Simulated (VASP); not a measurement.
Here is a VASP 6.6.1 calculation.

File INCAR:

```
PREC = Accurate
ENCUT = 500
EDIFF = 1E-6
ISMEAR = 0
SIGMA = 0.05
LREAL = F
LASPH = T
NELM = 120
ALGO = Normal
ISIF = 2
LWAVE = F
LCHARG = F
GGA = PS
NBANDS = 13
GGA_COMPAT = F
```

The input KPOINTS:

```
regular mesh
0
Gamma
  6 6 6
```

POSCAR

```
RaH2
1.0
    0.0000000000      3.2427271614      3.2427271614
    3.2427271614      0.0000000000      3.2427271614
    3.2427271614      3.2427271614      0.0000000000
Ra H
1 2
Direct
    0.0000000000      0.0000000000      0.0000000000
    0.2500000000      0.2500000000      0.2500000000
    0.7500000000      0.7500000000      0.7500000000
```

Potentials or basis: VASP PAW PBE potentials, release 64 (Ra_sv, H).

Launch:

```console
$ cat potpaw_PBE.64/Ra_sv/POTCAR potpaw_PBE.64/H/POTCAR > POTCAR
$ mpirun -np 1 vasp_std > vasp.out
```

Predict the pressure.

-0.4 GPa.

Predict the band gap on the k mesh.

1.35 eV (least direct gap 1.54 eV).

Caveat: the PAW data sets were made with another functional, which shifts forces and pressure a little; spin-orbit coupling is left out, which moves the levels of the heavy elements. A k mesh can miss the band edges.

Time and hardware: the PBEsol single point behind this (3 atoms in its input) needed 29 s on one MPI rank of Intel Xeon Platinum 8488C (Sapphire Rapids). The host was shared, so the time is rough.
